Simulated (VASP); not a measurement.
**SnSO: single point with PBE**

SnSO, a slab with vacuum:

```xyz
3
Lattice="3.3272 0.0000 0.0000 -1.6636 2.8814 0.0000 0.0000 0.0000 29.5066" Properties=species:S:1:pos:R:3 pbc="T T T"
Sn    0.0000    1.9209    9.1976
O     1.6636    0.9605   10.2880
S     1.6636    0.9605    7.5144
```

```json
{
 "Program": "VASP 6.6.1",
 "Task": "single point",
 "Functional": "PBE",
 "Potentials or basis": "VASP PAW PBE potentials, release 64 (Sn_d, O, S)",
 "Cutoff": "520 eV",
 "k mesh": "12 × 12 × 1",
 "Occupations": "fermi-dirac, width 0.02 eV",
 "Spin": "no spin polarisation",
 "Dipole correction": "yes",
 "Further INCAR settings": "ALGO = Normal; EDIFF = 1e-06; NBANDS = 20"
}
```

The largest force is 0.454 eV/Å and the band gap on the k mesh is zero (bands 13 and 14 overlap by 0.01 eV).

Forces in eV/Å, atoms in the order of the input:
```
Sn   0.000  0.000  0.009
O    0.000  0.000  0.445
S    0.000  0.000 -0.454
```

Levels at points of the mesh, in eV from the Fermi level:
```
           k point  band 10  band 11  band 12  band 13  band 14  band 15  band 16  band 17
(0.00, 0.00, 0.00)    -3.09    -2.07    -0.46     0.04     0.04     4.68     5.51     6.02
(0.50, 0.00, 0.00)    -4.51    -4.02    -1.15    -1.07     1.15     2.50     5.43     7.01
```

It took 5.2 min on 1 thread of Oxide Virtual Turin-like Processor, on a shared host, peak memory 0.45 GiB.

Caveat: spin-orbit coupling is left out, which moves the levels of the heavy elements.
